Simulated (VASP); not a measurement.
# I (Fd-3m) in VASP: notebook, part 2 of 2

VASP 6.6.1.

## 3. Single point, PBE

INCAR reads:

```
SYSTEM = I
PREC = Accurate
ENCUT = 500
EDIFF = 1E-6
ISMEAR = -1
SIGMA = 0.1
LREAL = .False.
LASPH = .True.
NELM = 120
ALGO = Normal
ISIF = 2
LWAVE = .False.
LCHARG = .True.
GGA = PE
LELF = .True.
LVHAR = .True.
NBANDS = 14
GGA_COMPAT = .False.
```

KPOINTS reads:

```
Automatic mesh
0
Gamma
  11 11 11
  0 0 0
```

POSCAR reads:

```
I
1.0
    0.0000000000      3.0526233157      3.0526233157
    3.0526233157      0.0000000000      3.0526233157
    3.0526233157      3.0526233157      0.0000000000
I
2
Direct
   -0.1250000000     -0.1250000000     -0.1250000000
    0.1250000000      0.1250000000      0.1250000000
```

Potentials or basis: VASP PAW PBE potentials, release 64 (I).

Launch:

```bash
> cat potpaw_PBE.64/I/POTCAR > POTCAR
> mpirun -np 1 vasp_std > vasp.out
```

OUTCAR:

```text
SYSTEM = I
   PREC = Accurate
   ENCUT = 500
   EDIFF = 1E-6
   ISMEAR = -1
   LREAL = .False.
   LASPH = .True.
   NELM = 120
   ISIF = 2
   GGA = PE

 ion  position               nearest neighbor table
   1  0.875  0.875  0.875-   2 2.64   2 2.64   2 2.64   2 2.64
   2  0.125  0.125  0.125-   1 2.64   1 2.64   1 2.64   1 2.64

  LATTYP: Found a face centered cubic cell.
 ALAT       =     6.1052466314

  Lattice vectors:

 A1 = (   0.0000000000,   3.0526233157,   3.0526233157)
 A2 = (   3.0526233157,   0.0000000000,   3.0526233157)
 A3 = (   3.0526233157,   3.0526233157,   0.0000000000)

Analysis of symmetry for initial positions (statically):
=====================================================================
 Subroutine PRICEL returns:
 Original cell was already a primitive cell.

 Routine SETGRP: Setting up the symmetry group for a
 face centered cubic supercell.

 Subroutine GETGRP returns: Found 48 space group operations
 (whereof 12 operations were pure point group operations)
 out of a pool of 48 trial point group operations.

The static configuration has the point symmetry D_3d.
 The point group associated with its full space group is O_h .

Analysis of symmetry for dynamics (positions and initial velocities):
=====================================================================
 Subroutine PRICEL returns:
 Original cell was already a primitive cell.

 Routine SETGRP: Setting up the symmetry group for a
 face centered cubic supercell.

 Subroutine GETGRP returns: Found 48 space group operations
 (whereof 12 operations were pure point group operations)
 out of a pool of 48 trial point group operations.

The dynamic configuration has the point symmetry D_3d.
 The point group associated with its full space group is O_h .

 Subroutine INISYM returns: Found 48 space group operations
 (whereof 12 operations are pure point group operations),
 and found     1 'primitive' translations

----------------------------------------------------------------------------------------

                                     Primitive cell

[... 120 lines left out ...]
   LRPA    =     F    only Hartree local field effects (RPA)
 non-spin polarized calculation
  energy-cutoff  :      500.00
  volume of cell :       56.89
 maximum number of plane-waves:      1460
   NGX = 15   NGY = 15   NGZ = 15

 number of electron      14.0000001 magnetization

 Free energy of the ion-electron system (eV)
  ---------------------------------------------------
  ext. energy  EPLUGINS =         0.00000000
  ---------------------------------------------------
  free energy    TOTEN  =         2.77924850 eV

  energy without entropy =        2.83995070  energy(sigma->0) =        2.80959960

 E-fermi :   8.9528     XC(G=0):  -9.6601

 val. band max:        8.9081114286   @ k =  -0.3636   0.3636   0.1818
 cond. band min:       8.9801451558   @ k =   0.3636   0.0909   0.0000
 fundamental gap:      0.0720337272
 Fermi energy:         8.9527700221

 k-point     1 :       0.0000    0.0000    0.0000
  band No.  band energies     occupation
      1      -9.4795      2.00000
      2      -1.0950      2.00000
      3       2.8296      2.00000
      4       2.8296      2.00000
      5       2.8296      2.00000
      6       6.1615      2.00000
      7       6.1615      2.00000
      8       6.1615      2.00000
      9      11.8082      0.00000
     10      13.8932      0.00000
     11      13.8932      0.00000
     12      15.9051      0.00000
     13      15.9051      0.00000
     14      15.9051      0.00000
[... 377 lines left out ...]
      1      -8.7253      2.00000
      2      -3.6023      2.00000
      3       1.2888      2.00000
      4       2.2828      2.00000
      5       4.0232      2.00000
      6       7.0898      2.00000
      7       7.1570      2.00000
      8       8.2758      1.99771
      9      12.5941      0.00000
     10      13.8265      0.00000
     11      13.8402      0.00000
     12      16.5267      0.00000
     13      17.7506      0.00000
     14      17.9693      0.00000

 [... further k-points ...]

------------------------ aborting loop because EDIFF is reached ----------------------------------------

  FORCE on cell =-STRESS in cart. coord.  units (eV):
  Direction    XX          YY          ZZ          XY          YZ          ZX
  --------------------------------------------------------------------------------------
  -------------------------------------------------------------------------------------
  Total       16.6663926     16.6663926     16.6663926      0.0000000     -0.0000000      0.0000000
  in kB      469.3561836    469.3561836    469.3561836      0.0000000     -0.0000000      0.0000000
  external PRESSURE =     469.3561836 kB  Pullay stress =       0.0000000 kB

 VOLUME and BASIS-vectors are now :
 -----------------------------------------------------------------------------
  energy-cutoff  :      500.00
  volume of cell :       56.89
      direct lattice vectors                 reciprocal lattice vectors
     0.000000000  3.052623316  3.052623316    -0.163793547  0.163793547  0.163793547
     3.052623316  0.000000000  3.052623316     0.163793547 -0.163793547  0.163793547
     3.052623316  3.052623316  0.000000000     0.163793547  0.163793547 -0.163793547

 POSITION                                       TOTAL-FORCE (eV/Angst)
 -----------------------------------------------------------------------------------
      5.34209      5.34209      5.34209         0.000000      0.000000      0.000000
      0.76316      0.76316      0.76316        -0.000000     -0.000000      0.000000
 -----------------------------------------------------------------------------------
    total drift:                                0.000000      0.000000     -0.000000

  FREE ENERGIE OF THE ION-ELECTRON SYSTEM (eV)
  ---------------------------------------------------
  free  energy   TOTEN  =         2.7792484990 eV

  energy  without entropy=        2.8399506950  energy(sigma->0) =        2.80959960
```

OSZICAR:

```text
N       E                     dE             d eps       ncg     rms          rms(c)
DAV:   1     0.696768188734E+02    0.69677E+02   -0.53847E+03  1568   0.809E+02
DAV:   2     0.662943219395E+01   -0.63047E+02   -0.57955E+02  2134   0.133E+02
DAV:   3     0.283441119357E+01   -0.37950E+01   -0.37536E+01  1982   0.364E+01
DAV:   4     0.276394609738E+01   -0.70465E-01   -0.70453E-01  2068   0.582E+00
DAV:   5     0.276277067462E+01   -0.11754E-02   -0.11754E-02  2018   0.685E-01    0.272E+01
DAV:   6     0.277466928130E+01    0.11899E-01   -0.51432E-03  1832   0.384E-01    0.163E+01
DAV:   7     0.277909384631E+01    0.44246E-02   -0.76222E-03  1778   0.449E-01    0.344E-01
DAV:   8     0.277925871998E+01    0.16487E-03   -0.47393E-04  1874   0.122E-01    0.123E-01
DAV:   9     0.277924946867E+01   -0.92513E-05   -0.24553E-05  2036   0.277E-02    0.234E-02
DAV:  10     0.277924849897E+01   -0.96970E-06   -0.35922E-06  1916   0.100E-02
   1 F= 0.27792485E+01 E0= 0.28095996E+01  d E =-.607022E-01
```

stdout:

```text
POSCAR found type information on POSCAR I
 POSCAR found :  1 types and       2 ions
 scaLAPACK will be used
 LDA part: xc-table for (Slater+PW92), standard interpolation
 POSCAR, INCAR and KPOINTS ok, starting setup
 FFT: planning ... GRIDC
 FFT: planning ... GRID_SOFT
 FFT: planning ... GRID
 WAVECAR not read
 entering main loop
```

It took 17 s on 1 thread of Intel Xeon 8481C, shared host; peak memory 0.19 GiB.

Results:

```
Free energy            : 2.7792 eV
Pressure               : 46.9 GPa
Band gap on the k mesh : zero (bands 7 and 8 overlap by 4.49 eV)
```

Levels at points of the mesh, in eV from the Fermi level:
| k point | band 5 | band 6 | band 7 | band 8 | band 9 | band 10 |
| --- | --- | --- | --- | --- | --- | --- |
| (0.00, 0.00, 0.00) | -6.12 | -2.79 | -2.79 | -2.79 | 2.86 | 4.94 |

Caveat: the cell stands under pressure; spin-orbit coupling is left out, which moves the levels of the heavy elements.

The gap in the log of VASP goes by the Fermi energy; the results here count the filled bands.